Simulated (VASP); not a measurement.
# LaBe (P4/mmm) in VASP: single point with PBE

Aim: the single point of LaBe with PBE.

All numbers are computed with VASP 6.6.1; they aren't measurements. Logs are shortened: lines on timing, memory, paths and dates and some standing lists are left out, and cuts for length are marked.

### 1 The cell of the first run

Symmetry: P4/mmm, No. 123, tetragonal system. Conventional cell: a = 2.658 Å, b = 2.658 Å, c = 4.113 Å, α = 90.00°, β = 90.00°, γ = 90.00°. La (site symmetry 4/mmm) has 4 La at 2.66 Å and 8 Be at 2.79 Å within 3.5 Å. Be (site symmetry 4/mmm) has 4 Be at 2.66 Å and 8 La at 2.79 Å within 3.5 Å.

The cell was generated, and may not be a known phase.

### 2 Single point, PBE

INCAR reads:

```
SYSTEM = LaBe
ALGO = Normal ; EDIFF = 1E-6
ENCUT = 600 ; GGA = PE
GGA_COMPAT = .False. ; ISIF = 2
ISMEAR = 0 ; LASPH = .True.
LCHARG = .True. ; LELF = .True.
LMAXMIX = 6 ; LREAL = .False.
LVHAR = .True. ; LWAVE = .False.
NBANDS = 14 ; NELM = 200
PREC = Accurate ; SIGMA = 0.1
```

KPOINTS reads:

```
k-points
0
Gamma
  6 6 4
  0 0 0
```

POSCAR reads:

```
LaBe
1.0
    2.6575364700      0.0000000000      0.0000000000
    0.0000000000      2.6575364700      0.0000000000
    0.0000000000      0.0000000000      4.1131055400
La Be
1 1
Direct
    0.5000000000      0.5000000000      0.5000000000
    0.0000000000      0.0000000000      0.0000000000
```

Potentials or basis: VASP PAW PBE potentials, release 64 (La, Be).

Started as:

```
> cat potpaw_PBE.64/La/POTCAR potpaw_PBE.64/Be/POTCAR > POTCAR
> mpirun -np 1 vasp_std > vasp.out
```

OUTCAR:

```text
SYSTEM = LaBe
   EDIFF = 1E-6
   ENCUT = 600
   GGA = PE
   ISIF = 2
   ISMEAR = 0
   LASPH = .True.
   LREAL = .False.
   NELM = 200
   PREC = Accurate

 ion  position               nearest neighbor table
   1  0.500  0.500  0.500-   2 2.79   2 2.79   2 2.79   2 2.79   2 2.79   2 2.79   2 2.79   2 2.79

   2  0.000  0.000  0.000-   1 2.79   1 2.79   1 2.79   1 2.79   1 2.79   1 2.79   1 2.79   1 2.79

  LATTYP: Found a simple tetragonal cell.
 ALAT       =     2.6575364700
 C/A-ratio  =     1.5477136763

  Lattice vectors:

 A1 = (   2.6575364700,   0.0000000000,   0.0000000000)
 A2 = (   0.0000000000,   2.6575364700,   0.0000000000)
 A3 = (   0.0000000000,   0.0000000000,   4.1131055400)

Analysis of symmetry for initial positions (statically):
=====================================================================
 Subroutine PRICEL returns:
 Original cell was already a primitive cell.

 Routine SETGRP: Setting up the symmetry group for a
 simple tetragonal supercell.

 Subroutine GETGRP returns: Found 16 space group operations
 (whereof 16 operations were pure point group operations)
 out of a pool of 16 trial point group operations.

The static configuration has the point symmetry D_4h.

Analysis of symmetry for dynamics (positions and initial velocities):
=====================================================================
 Subroutine PRICEL returns:
 Original cell was already a primitive cell.

 Routine SETGRP: Setting up the symmetry group for a
 simple tetragonal supercell.

 Subroutine GETGRP returns: Found 16 space group operations
 (whereof 16 operations were pure point group operations)
 out of a pool of 16 trial point group operations.

The dynamic configuration has the point symmetry D_4h.

 Subroutine INISYM returns: Found 16 space group operations
 (whereof 16 operations are pure point group operations),
 and found     1 'primitive' translations

----------------------------------------------------------------------------------------

                                     Primitive cell

  volume of cell :      29.0488

  direct lattice vectors                    reciprocal lattice vectors
     2.657536470  0.000000000  0.000000000     0.376288345  0.000000000  0.000000000
     0.000000000  2.657536470  0.000000000     0.000000000  0.376288345  0.000000000
     0.000000000  0.000000000  4.113105540     0.000000000  0.000000000  0.243125296

  length of vectors
     2.657536470  2.657536470  4.113105540     0.376288345  0.376288345  0.243125296

  position of ions in fractional coordinates (direct lattice)
     0.500000000  0.500000000  0.500000000
     0.000000000  0.000000000  0.000000000

  ion indices of the primitive-cell ions
   primitive index   ion index
                 1           1
                 2           2

----------------------------------------------------------------------------------------

 KPOINTS: k-points

Automatic generation of k-mesh.
 Grid dimensions read from file:
 generate k-points for:    6    6    4

 Generating k-lattice:

  Cartesian coordinates                     Fractional coordinates (reciprocal lattice)
     0.062714724  0.000000000  0.000000000     0.166666667  0.000000000  0.000000000
     0.000000000  0.062714724  0.000000000     0.000000000  0.166666667  0.000000000
     0.000000000  0.000000000  0.060781324     0.000000000  0.000000000  0.250000000

  Length of vectors
     0.062714724  0.062714724  0.060781324

  Shift w.r.t. Gamma in fractional coordinates (k-lattice)
     0.000000000  0.000000000  0.000000000

 Subroutine IBZKPT returns following result:
 ===========================================

 Found     30 irreducible k-points:

 Following reciprocal coordinates:
            Coordinates               Weight
  0.000000  0.000000  0.000000      1.000000
  0.166667  0.000000  0.000000      4.000000
  0.333333  0.000000  0.000000      4.000000
  0.500000  0.000000  0.000000      2.000000
  0.166667  0.166667  0.000000      4.000000
  0.333333  0.166667  0.000000      8.000000
[... 16 lines left out ...]
  0.333333  0.000000  0.500000      4.000000
  0.500000  0.000000  0.500000      2.000000
 [... further k-points ...]
   k-points           NKPTS =     30   k-points in BZ     NKDIM =     30   number of bands    NBANDS=     14
   number of dos      NEDOS =    301   number of ions     NIONS =      2
   total plane-waves  NPLWV =  20736
   dimension x,y,z NGX =    24 NGY =   24 NGZ =   36
   dimension x,y,z NGXF=    48 NGYF=   48 NGZF=   72
   ions per type =               1   1
   NGX,Y,Z   is equivalent  to a cutoff of  15.01, 15.01, 14.55 a.u.
   NGXF,Y,Z  is equivalent  to a cutoff of  30.03, 30.03, 29.10 a.u.
 SYSTEM =  LaBe
   PREC   = accura    normal or accurate (medium, high low for compatibility)
   ISTART =      0    job   : 0-new  1-cont  2-samecut
   ICHARG =      2    charge: 1-file 2-atom 10-const
   ISPIN  =      1    spin polarized calculation?
   LNONCOLLINEAR =      F non collinear calculations
   LSORBIT =      F    spin-orbit coupling
   LASPH  =      T    aspherical Exc in radial PAW
   ENCUT  =  600.0 eV  44.10 Ry    6.64 a.u.   5.31  5.31  8.21*2*pi/ulx,y,z
   NELM   =    200;   NELMIN=  2; NELMDL= -5     # of ELM steps
   EDIFF  = 0.1E-05   stopping-criterion for ELM
   LREAL  =      F    real-space projection
[... 7 lines left out ...]
   TEBEG  =    0.0;   TEEND  =   0.0 temperature during run
   PSTRESS=    0.0 pullay stress
   NELECT =      13.0000    total number of electrons
   NUPDOWN=      -1.0000    fix difference up-down
   EMIN   =  10.00;   EMAX   =-10.00  energy-range for DOS
   EFERMI =   0.00;   METHOD = LEGACY
   ISMEAR =     0;   SIGMA  =   0.10  broadening in eV -4-tet -1-fermi 0-gaus
   EFERMI_NEDOS =   21; number of points for ismear=-14 and -15
   IALGO  =     38    algorithm
   IMIX   =      4    mixing-type and parameters
     AMIX     =   0.40;   BMIX     =  1.00
     AMIX_MAG =   1.60;   BMIX_MAG =  1.00
  volume/ion in A,a.u.               =      14.52        98.02
  Fermi-wavevector in a.u.,A,eV,Ry     =   1.252218  2.366348 21.334604  1.568049
  Thomas-Fermi vector in A             =   2.386128
   LORBIT       =      0    0 simple, 1 ext, 2 COOP (PROOUT), +10 PAW based schemes
   GGA     = PE    functional components
   LHFCALC =     F    Hartree Fock is set to
   AEXX    =    0.0000 exact exchange contribution
   IVDW    =     0    specifies the selected vdW correction
   LEPSILON=     F    determine dielectric tensor
   LRPA    =     F    only Hartree local field effects (RPA)
 non-spin polarized calculation
 Gauss-broadening in eV      SIGMA  =   0.10
  energy-cutoff  :      600.00
  volume of cell :       29.05
 maximum number of plane-waves:       987
 NGX is ok and might be reduce to    24

 number of electron      13.0000000 magnetization

 Free energy of the ion-electron system (eV)
  ---------------------------------------------------
  ext. energy  EPLUGINS =         0.00000000
  ---------------------------------------------------
  free energy    TOTEN  =        -6.17814393 eV

  energy without entropy =       -6.16064699  energy(sigma->0) =       -6.16939546

 E-fermi :  12.2775     XC(G=0): -11.6662

 val. band max:       12.2730808734   @ k =   0.3333   0.0000   0.5000
 cond. band min:      12.2935759323   @ k =   0.5000   0.1667   0.0000
 fundamental gap:      0.0204950589
 Fermi energy:        12.2774615952

 k-point     1 :       0.0000    0.0000    0.0000
  band No.  band energies     occupation
      1     -21.2042      2.00000
      2      -4.7762      2.00000
      3      -0.2060      2.00000
      4      -0.2060      2.00000
      5       5.9193      2.00000
      6      10.5182      2.00000
      7      12.2673      1.11442
      8      14.4912      0.00000
      9      14.7080      0.00000
     10      15.9613      0.00000
     11      15.9613      0.00000
     12      16.8504      0.00000
     13      16.8504      0.00000
     14      16.8924      0.00000

 k-point     2 :       0.1667    0.0000    0.0000
  band No.  band energies     occupation
      1     -20.8482      2.00000
      2      -4.4336      2.00000
      3      -2.7511      2.00000
      4       0.0649      2.00000
      5       6.3944      2.00000
      6      11.4845      2.00000
      7      12.9542      0.00000
      8      14.5434      0.00000
      9      14.8379      0.00000
     10      15.6496      0.00000
     11      16.0785      0.00000
     12      16.0945      0.00000
     13      16.6809      0.00000
     14      16.6874      0.00000

 k-point     3 :       0.3333    0.0000    0.0000
  band No.  band energies     occupation
      1     -19.9999      2.00000
      2      -6.3743      2.00000
      3      -3.6390      2.00000
      4       0.6582      2.00000
      5       7.6874      2.00000
      6      10.0601      2.00000
      7      12.4079      0.06515
      8      13.2528      0.00000
      9      14.9900      0.00000
     10      15.1520      0.00000
     11      16.3463      0.00000
     12      16.4069      0.00000
     13      16.8502      0.00000
     14      16.9751      0.00000

 k-point     4 :       0.5000    0.0000    0.0000
  band No.  band energies     occupation
      1     -19.4724      2.00000
      2      -7.9474      2.00000
      3      -3.1629      2.00000
      4       0.9868      2.00000
      5       8.7417      2.00000
      6       9.1563      2.00000
      7      10.9064      2.00000
      8      13.7734      0.00000
      9      13.8846      0.00000
     10      15.2897      0.00000
     11      16.2069      0.00000
     12      16.8484      0.00000
     13      16.9312      0.00000
     14      17.0485      0.00000

 k-point     5 :       0.1667    0.1667    0.0000
  band No.  band energies     occupation
      1     -20.4913      2.00000
      2      -4.0975      2.00000
      3      -2.5303      2.00000
      4      -2.3704      2.00000
      5       6.8694      2.00000
      6      12.6067      0.00000
      7      13.6450      0.00000
      8      14.2813      0.00000
      9      14.3240      0.00000
     10      15.5066      0.00000
     11      15.5664      0.00000
[... 276 lines left out ...]
 k-point    22 :       0.1667    0.0000    0.5000
  band No.  band energies     occupation
      1     -20.8185      2.00000
      2      -5.0362      2.00000
      3      -2.7078      2.00000
      4       0.0989      2.00000
      5       9.7359      2.00000
      6      11.3658      2.00000
      7      12.9547      0.00000
      8      13.1406      0.00000
      9      14.6091      0.00000
     10      14.8207      0.00000
     11      15.8021      0.00000
     12      16.1078      0.00000
     13      16.4872      0.00000
     14      17.1552      0.00000

 k-point    23 :       0.3333    0.0000    0.5000
  band No.  band energies     occupation
      1     -19.9701      2.00000
      2      -6.3309      2.00000
      3      -4.2031      2.00000
      4       0.6841      2.00000
      5       8.0994      2.00000
      6      12.2559      1.23926
      7      12.2731      1.04940
      8      13.8620      0.00000
      9      15.0472      0.00000
     10      15.1402      0.00000
     11      16.1348      0.00000
     12      16.4639      0.00000
     13      16.7063      0.00000
     14      17.2047      0.00000

 k-point    24 :       0.5000    0.0000    0.5000
  band No.  band energies     occupation
      1     -19.4425      2.00000
      2      -7.9046      2.00000
      3      -3.6921      2.00000
      4       1.0071      2.00000
      5       6.9125      2.00000
      6      12.4173      0.04804
      7      13.0509      0.00000
      8      14.0303      0.00000
      9      14.6917      0.00000
     10      15.1694      0.00000
     11      16.0118      0.00000
     12      16.9310      0.00000
     13      17.3268      0.00000
     14      17.6606      0.00000

 [... further k-points ...]

------------------------ aborting loop because EDIFF is reached ----------------------------------------

  FORCE on cell =-STRESS in cart. coord.  units (eV):
  Direction    XX          YY          ZZ          XY          YZ          ZX
  --------------------------------------------------------------------------------------
  -------------------------------------------------------------------------------------
  Total        9.9501098      9.9501098      5.3716074      0.0000000      0.0000000      0.0000000
  in kB      548.7949898    548.7949898    296.2692132      0.0000000      0.0000000      0.0000000
  external PRESSURE =     464.6197309 kB  Pullay stress =       0.0000000 kB

 VOLUME and BASIS-vectors are now :
 -----------------------------------------------------------------------------
  energy-cutoff  :      600.00
  volume of cell :       29.05
      direct lattice vectors                 reciprocal lattice vectors
     2.657536470  0.000000000  0.000000000     0.376288345  0.000000000  0.000000000
     0.000000000  2.657536470  0.000000000     0.000000000  0.376288345  0.000000000
     0.000000000  0.000000000  4.113105540     0.000000000  0.000000000  0.243125296

 POSITION                                       TOTAL-FORCE (eV/Angst)
 -----------------------------------------------------------------------------------
      1.32877      1.32877      2.05655         0.000000      0.000000      0.000000
      0.00000      0.00000      0.00000         0.000000      0.000000      0.000000
 -----------------------------------------------------------------------------------
    total drift:                                0.000000     -0.000000     -0.000000

  FREE ENERGIE OF THE ION-ELECTRON SYSTEM (eV)
  ---------------------------------------------------
  free  energy   TOTEN  =        -6.1781439308 eV

  energy  without entropy=       -6.1606469938  energy(sigma->0) =       -6.16939546
```

Run time: 16 s. Hardware: 1 thread of Intel Xeon 8481C, shared host; peak memory 0.18 GiB.

Results:

```
Free energy            : -6.1781 eV
Pressure               : 46.5 GPa
Band gap on the k mesh : zero (an odd number of electrons rules out a gap without spin polarisation)
```

Levels at points of the mesh, in eV from the Fermi level:
| k point | band 5 | band 6 | band 7 | band 8 | band 9 | band 10 |
| --- | --- | --- | --- | --- | --- | --- |
| (0.00, 0.00, 0.00) | -6.36 | -1.76 | -0.01 | 2.21 | 2.43 | 3.68 |
| (0.50, 0.00, 0.00) | -3.54 | -3.12 | -1.37 | 1.50 | 1.61 | 3.01 |
| (0.50, 0.50, 0.00) | -5.57 | 0.08 | 0.08 | 0.42 | 0.42 | 0.43 |
| (0.00, 0.00, 0.50) | -2.36 | -1.63 | -0.82 | 0.98 | 2.23 | 2.59 |
| (0.50, 0.00, 0.50) | -5.36 | 0.14 | 0.77 | 1.75 | 2.41 | 2.89 |
| (0.50, 0.50, 0.50) | -5.55 | -2.92 | -2.92 | 0.12 | 3.11 | 3.11 |

Caveat: the k points lie up to 0.39 Å⁻¹ apart, too coarse for converged energies and pressures of a metal; spin-orbit coupling is left out, which moves the levels of the heavy elements.

The gap in the log of VASP goes by the Fermi energy; the results here count the filled bands.